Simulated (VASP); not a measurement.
Set up this calculation in VASP 6.6.1, as the native input.

```
Task                   : single point
Functional             : PBE
Potentials or basis    : VASP PAW PBE potentials, release 64 (Yb)
Cutoff                 : 520 eV
k mesh                 : 15 × 15 × 15
Occupations            : fermi-dirac, width 0.05 eV
Spin                   : no spin polarisation
Dipole correction      : no
Further INCAR settings : ALGO = Normal; EDIFF = 1e-06; NBANDS = 18
```

The structure of Yb lies in POSCAR:

```
Yb
1.0
   -2.0659143288      2.0659143288      2.0659143288
    2.0659143288     -2.0659143288      2.0659143288
    2.0659143288      2.0659143288     -2.0659143288
Yb
1
Direct
    0.0000000000      0.0000000000      0.0000000000
```

This isn't the form of Yb at room conditions, which is fcc.

The input as run:

INCAR

```
SYSTEM = Yb
ALGO     = Normal         ! electronic algorithm
EDIFF    = 1E-6           ! SCF threshold, eV
ENCUT    = 520            ! plane-wave cutoff, eV
GGA      = PE             ! functional
ISIF     = 2              ! what is computed and relaxed
ISMEAR   = -1             ! smearing method
LASPH    = .True.         ! aspherical terms in the spheres
LCHARG   = .True.         ! write CHGCAR
LELF     = .True.         ! ELF
LREAL    = .False.        ! projectors in reciprocal space
LVHAR    = .True.       
LWAVE    = .False.        ! write WAVECAR
NBANDS   = 18             ! bands
NELM     = 60             ! most SCF steps
PREC     = Accurate       ! precision mode
SIGMA    = 0.05           ! smearing width, eV
```

KPOINTS

```
k-points
0
Gamma
  15 15 15
  0 0 0
```

Potentials or basis: VASP PAW PBE potentials, release 64 (Yb).

Command:

```bash
$ cat potpaw_PBE.64/Yb/POTCAR > POTCAR
$ mpirun -np 1 vasp_std > vasp.out
```

Results of the run:

The pressure is -0.1 GPa. The band gap on the k mesh is zero (bands 12 and 13 overlap by 0.65 eV).

Caveat: spin-orbit coupling is left out, which moves the levels of the heavy elements.

Run time: 2.9 min on 1 thread of Intel(R) Xeon(R) Platinum 8488C (Sapphire Rapids) (shared host), peak memory 0.23 GiB.
